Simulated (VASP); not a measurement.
Co:

```
Co
1.0
     2.25217    0.00000    0.00000
     0.00000    2.25217    0.00000
     0.00000    0.00000    2.25217
Co
1
Direct
  0.00000 0.00000 0.00000
```

Base run:

| Quantity | Value |
| --- | --- |
| Program | VASP 6.6.1 |
| Functional | r2SCAN |
| Potentials or basis | VASP PAW PBE potentials, release 64 (Co) |
| Cutoff | 520 eV |
| k mesh | 23 × 23 × 23 |
| Occupations | fermi-dirac, width 0.1 eV |
| Spin | no spin polarisation |

Its results: pressure -0.3 GPa.

The run is repeated on the same cell with these changes: k mesh from 23 × 23 × 23 to 16 × 16 × 16; further incar settings from ALGO = Normal; EDIFF = 1e-06; NBANDS = 10 to ALGO = Normal; EDIFF = 1e-07; NBANDS = 10. What comes out?

Pressure 0.3 GPa.

Caveats: the PAW data sets were made with another functional, which shifts forces and pressure a little; the run has no spin polarisation.

Of two timed runs behind this (r2SCAN single point), the shorter needed 72 s of wall time and the longer 2.6 min, on one MPI rank of AMD EPYC 7R13 (Zen 3). Launch command: `mpirun -np 1 vasp_std > vasp.out`. The hosts were shared with other jobs, which can slow a run.
